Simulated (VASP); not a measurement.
Here is a VASP 6.6.1 calculation.

INCAR

```
PREC     = Accurate       # precision mode
ENCUT    = 600            # plane-wave cutoff, eV
EDIFF    = 1E-6           # SCF threshold, eV
ISMEAR   = 0              # smearing method
SIGMA    = 0.1            # smearing width, eV
LREAL    = F              # projectors in reciprocal space
LASPH    = T              # aspherical terms in the spheres
NELM     = 200            # most SCF steps
ALGO     = Normal         # electronic algorithm
ISIF     = 2              # what is computed and relaxed
LWAVE    = F              # write WAVECAR
LCHARG   = F              # write CHGCAR
ISPIN    = 2              # spin polarisation
MAGMOM   = 0 0 0 1        # initial moments
LORBIT   = 11             # projections on sites
LMAXMIX  = 4              # l up to which the mixer works
GGA      = PS             # functional
NBANDS   = 23             # bands
GGA_COMPAT= F
```

The input KPOINTS:

```
Automatic mesh
0
Gamma
  6 6 6
```

POSCAR

```
Si3Ni
1.0
    3.6826300168      0.0000000000      0.0000000000
    0.0000000000      3.6826300168      0.0000000000
    0.0000000000      0.0000000000      3.6826300168
Si Ni
3 1
Direct
    0.0000000000      0.5000000000      0.5000000000
    0.5000000000      0.0000000000      0.5000000000
    0.5000000000      0.5000000000      0.0000000000
    0.0000000000      0.0000000000      0.0000000000
```

Potentials or basis: VASP PAW PBE potentials, release 64 (Si, Ni).

Launch:

```console
$ cat potpaw_PBE.64/Si/POTCAR potpaw_PBE.64/Ni/POTCAR > POTCAR
$ mpirun -np 1 vasp_std > vasp.out
```

**Question.** Predict the net moment.

**Answer.** 0.00 μB per cell.

**Question.** Predict the band gap on the k mesh.

**Answer.** Zero (filled and empty bands overlap).

**Question.** Estimate the pressure.

**Answer.** 0.7 GPa.

Caveat: the moments typed at the start vanished in this run; the PAW data sets were made with another functional, which shifts forces and pressure a little.

The PBEsol single point behind this (4 atoms in its input) took 62 s (wall time) on one MPI rank of Intel Xeon (Emerald Rapids). The host was shared with other jobs, which can slow a run.
